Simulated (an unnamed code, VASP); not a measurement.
## Two plane-wave programs on Be

Contents of INCAR:

```
SYSTEM = Be
PREC = Accurate
ENCUT = 600
EDIFF = 1E-6
ISMEAR = 0
SIGMA = 0.1
LREAL = .False.
LASPH = .True.
NELM = 60
ALGO = Normal
ISIF = 3
LWAVE = .False.
LCHARG = .False.
GGA = PE
IBRION = 2
NSW = 90
EDIFFG = -0.04
```

KPOINTS

```
regular mesh
0
Gamma
  8 8 8
  0 0 0
```

Contents of POSCAR:

```
Be
1.0
    2.0256478605      0.0000000000      0.0000000000
    0.0000000000      2.0256478605      0.0000000000
    0.0000000000      0.0000000000      2.0256478605
Be
1
Direct
    0.0000000000      0.0000000000      0.0000000000
```

Input for the unnamed code:

```yaml
crystal:
  lattice:
    - [2.0256478605, 0.0, 0.0]
    - [0.0, 2.0256478605, 0.0]
    - [0.0, 0.0, 2.0256478605]
  atoms:
    - { symbol: Be, position: [0.0, 0.0, 0.0] }
basis:
  ecutwfc: 420
kpoints:
  mp_grid: { grid: [8, 8, 8] }
hamiltonian:
  xc: pbe
scf:
  occupations: { method: gaussian, width: 0.1 }
  lower_state_search: "off"
output:
  forces: true
  stress: true
  eigenvalues: true
relax:
  adjacent_minimum: "off"
  f_tol: 0.04
  max_steps: 70
  cell: { stress_tol: 0.4 }
```

Alike in both runs: task relaxation of cell and atoms; functional PBE; k mesh 8 × 8 × 8; occupations gaussian, width 0.1 eV; no spin polarisation.

|  | VASP | unnamed code |
| --- | --- | --- |
| version | VASP 6.6.1 | unnamed code |
| potentials or method | VASP PAW PBE potentials, release 64 (Be), cutoff 600 eV | scalar-relativistic, plane waves, PAW |
| valence electrons in the cell | 2 | 2 |

VASP gave:

- gap on the k mesh at the Fermi level, each at its own relaxed structure (eV): none
- relaxed volume (Å³/atom): 10.19
- relaxed cell length with the largest relative difference (Å): 2.168

Task: What did the unnamed code give for the same quantities?

Result: gap on the k mesh at the Fermi level, each at its own relaxed structure (eV): none; relaxed volume (Å³/atom): 10.13; relaxed cell length with the largest relative difference (Å): 2.164.

A gap of «none» marks a metal or a gap that the smearing closes.

The k mesh is coarse, so the values compare programs but aren't converged. Noted on VASP's run: the volume moved by over 15 %.
